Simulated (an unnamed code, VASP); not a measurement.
**C: VASP beside the unnamed code**

INCAR

```
SYSTEM = C
PREC = Accurate
ENCUT = 520
EDIFF = 1E-7
ISMEAR = 0
SIGMA = 0.05
LREAL = .FALSE.
LASPH = .TRUE.
NELM = 100
ALGO = Normal
ISIF = 2
LWAVE = .FALSE.
LCHARG = .FALSE.
GGA = PE
NBANDS = 26
```

KPOINTS

```
Automatic mesh
0
G
  12 12 4
  0 0 0
```

POSCAR

```
C
1.0
    2.5180642186      0.0000000000      0.0000000000
   -1.2590321093      2.1807075817      0.0000000000
    0.0000000000      0.0000000000      8.3046919353
C
8
Direct
   -0.0382790287     -0.0212774974      0.0929732494
    0.0382790287      0.0212774974      0.5929732494
    0.0382790287      0.0212774974      0.4070267506
   -0.0382790287     -0.0212774974      0.9070267506
    0.3019877926      0.6492431665      0.1555299995
    0.6980122074      0.3507568335      0.6555299995
    0.3646788741      0.6840901669      0.3444700005
    0.6353211259      0.3159098331      0.8444700005
```

Input for the unnamed code:

```yaml
crystal:
  lattice:
    - [2.5180642186, 0.0, 0.0]
    - [-1.2590321093, 2.1807075817, 0.0]
    - [0.0, 0.0, 8.3046919353]
  atoms:
    - { symbol: C, position: [-0.0382790287, -0.0212774974, 0.0929732494] }
    - { symbol: C, position: [0.0382790287, 0.0212774974, 0.5929732494] }
    - { symbol: C, position: [0.0382790287, 0.0212774974, 0.4070267506] }
    - { symbol: C, position: [-0.0382790287, -0.0212774974, 0.9070267506] }
    - { symbol: C, position: [0.3019877926, 0.6492431665, 0.1555299995] }
    - { symbol: C, position: [0.6980122074, 0.3507568335, 0.6555299995] }
    - { symbol: C, position: [0.3646788741, 0.6840901669, 0.3444700005] }
    - { symbol: C, position: [0.6353211259, 0.3159098331, 0.8444700005] }
basis:
  ecutwfc: 520.0
kpoints:
  mp_grid: { grid: [12, 12, 4] }
hamiltonian:
  xc: pbe
  pseudopotentials: { kind: paw, paw: { folder: soft_1 } }
scf:
  occupations: { method: gaussian, width: 0.05 }
output:
  forces: true
  stress: true
  eigenvalues: true
```

Change from the starting cell: mode 4 frozen in at -0.070 Å and mode 5 at -0.046 Å (largest displacements).

Alike in both runs: task single point; functional PBE; k mesh 12 × 12 × 4; occupations gaussian, width 0.05 eV; no spin polarisation.

```csv
,VASP,unnamed code
version,VASP 6.6.1,unnamed code
potentials or method,"VASP PAW PBE potentials, release 64 (C)","scalar-relativistic, plane waves, PAW"
plane-wave cutoff (eV),520,520
valence electrons in the cell,32,32
```

VASP gave:

- gap on the k mesh at the Fermi level (eV): 4.51
- least direct gap on the mesh (eV): 5.31
- pressure (GPa): 0.7
- traceless stress, the component that is largest in VASP (GPa): -0.42
- rms of the force components (eV/Å): 0.297

Problem. Estimate the unnamed code's values.

Solution. gap on the k mesh at the Fermi level (eV): 4.52; least direct gap on the mesh (eV): 5.32; pressure (GPa): 0.1; traceless stress, the component that is largest in VASP (GPa): -0.42; rms of the force components (eV/Å): 0.297.

Atom by atom the forces differ by 0.004 eV/Å (rms over components). The functional is the same, so the differences come from potentials, cutoffs and numerics.

Time and hardware:

- unnamed code: 29 s of wall time on 2 threads of an Arm Neoverse N1, started by `dft run input.yaml --threads 2 --pin off --max-ram 4096MiB --backend cpu --events-out ev --progress --plain --runs-dir out`.

Each time is that of a single run on a host shared with other jobs, which can slow it. A time includes anything else that the run computed. The unnamed code was a development build. These times show the scale of the cost.
